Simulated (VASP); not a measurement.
Wanted: the native input for a VASP 6.6.1 run.

- Task: single point
- Functional: r2SCAN
- Potentials or basis: VASP PAW PBE potentials, release 64 (Pb_d, S)
- Cutoff: 550 eV
- k mesh: 6 × 6 × 6
- Occupations: methfessel-paxton, width 0.02 eV
- Spin: no spin polarisation
- Dipole correction: no
- Further INCAR settings: ALGO = Normal; EDIFF = 1e-06; NBANDS = 17

Crystal: PbS.

```
Pb S
1.0
     0.00000    2.98742    2.98742
     2.98742    0.00000    2.98742
     2.98742    2.98742    0.00000
Pb S
1 1
Direct
  0.00000 0.00000 0.00000
  0.50000 0.50000 0.50000
```

One way to write it, as run:

POSCAR

```
PbS
1.0
    0.0000000000      2.9874183546      2.9874183546
    2.9874183546      0.0000000000      2.9874183546
    2.9874183546      2.9874183546      0.0000000000
Pb S
1 1
Direct
    0.0000000000      0.0000000000      0.0000000000
    0.5000000000      0.5000000000      0.5000000000
```

INCAR.step1

```
  ALGO = Normal
  EDIFF = 1E-5
  ENCUT = 550
  GGA = PE
  GGA_COMPAT = False
  ISMEAR = 1
  LASPH = True
  LCHARG = False
  LREAL = False
  LWAVE = True
  NBANDS = 17
  NELM = 120
  PREC = Accurate
  SIGMA = 0.02
```

INCAR.step2

```
  ALGO = Normal
  EDIFF = 1E-6
  ENCUT = 550
  GGA_COMPAT = False
  ISIF = 2
  ISMEAR = 1
  ISTART = 1
  LASPH = True
  LCHARG = False
  LMIXTAU = True
  LREAL = False
  LWAVE = False
  METAGGA = R2SCAN
  NBANDS = 17
  NELM = 120
  PREC = Accurate
  SIGMA = 0.02
```

KPOINTS

```
k-points
0
Gamma
  6 6 6
```

Potentials or basis: VASP PAW PBE potentials, release 64 (Pb_d, S).

Command:

```bash
$ cat potpaw_PBE.64/Pb_d/POTCAR potpaw_PBE.64/S/POTCAR > POTCAR
$ cp INCAR.step1 INCAR
$ mpirun -np 1 vasp_std > vasp.out
$ cp INCAR.step2 INCAR
$ mpirun -np 1 vasp_std > vasp.out
```

Results of the run:

| Quantity | Value |
| --- | --- |
| Pressure | 0.0 GPa |
| Band gap on the k mesh | 0.70 eV |

Caveat: the PAW data sets were made with another functional, which shifts forces and pressure a little; spin-orbit coupling is left out, which moves the levels of the heavy elements.

It took 49 s on 1 thread of Intel Xeon 8481C, on a shared host, peak memory 0.19 GiB.
